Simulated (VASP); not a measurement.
Wanted: the native input for a VASP 6.6.1 run.

```
Task                   : single point
Functional             : PBE
Potentials or basis    : VASP PAW PBE potentials, release 64 (Fe, Pt)
Cutoff                 : 520 eV
k mesh                 : 16 × 16 × 12
Occupations            : gaussian, width 0.1 eV
Spin                   : collinear spin, ferromagnetic start
Starting moments       : [3.28, 0.42] μB
Dipole correction      : no
Further INCAR settings : ALGO = Normal; EDIFF = 1e-07; NBANDS = 20
```

The structure of FePt lies in POSCAR:

```
FePt
1.0
    2.8184584210      0.0000000000      0.0000000000
    0.0000000000      2.8184584210      0.0000000000
    0.0000000000      0.0000000000      3.8837357587
Fe Pt
1 1
Direct
    0.0000000000      0.0000000000      0.0000000000
    0.5000000000      0.5000000000      0.5000000000
```

The input as run:

INCAR

```
SYSTEM = FePt
ALGO     = Normal         ! electronic algorithm
EDIFF    = 1E-7           ! SCF threshold, eV
ENCUT    = 520            ! plane-wave cutoff, eV
GGA      = PE             ! functional
ISIF     = 2              ! what is computed and relaxed
ISMEAR   = 0              ! smearing method
ISPIN    = 2              ! spin polarisation
LASPH    = .TRUE.         ! aspherical terms in the spheres
LCHARG   = .TRUE.         ! write CHGCAR
LELF     = .TRUE.         ! ELF
LMAXMIX  = 4              ! l up to which the mixer works
LORBIT   = 11             ! projections on sites
LREAL    = .FALSE.        ! projectors in reciprocal space
LVHAR    = .TRUE.       
LWAVE    = .FALSE.        ! write WAVECAR
MAGMOM   = 3.28 0.42      ! initial moments
NBANDS   = 20             ! bands
NELM     = 150            ! most SCF steps
PREC     = Accurate       ! precision mode
SIGMA    = 0.1            ! smearing width, eV
```

KPOINTS

```
k-points
0
G
  16 16 12
  0 0 0
```

Potentials or basis: VASP PAW PBE potentials, release 64 (Fe, Pt).

Command:

```sh
$ cat potpaw_PBE.64/Fe/POTCAR potpaw_PBE.64/Pt/POTCAR > POTCAR
$ mpirun -np 1 vasp_std > vasp.out
```

Results of the run:

```json
{
 "Pressure": "-15.4 GPa",
 "Net moment": "3.44 μB per cell",
 "Site moments": "Fe +3.10; Pt +0.33 μB",
 "Valence electrons inside the program's atomic spheres": "Fe 6.78; Pt 9.20"
}
```

Caveat: the cell stands under tension.

It took 2 min on 1 thread of Intel(R) Xeon(R) 6975P-C (Granite Rapids) (shared host), peak memory 0.4 GiB.
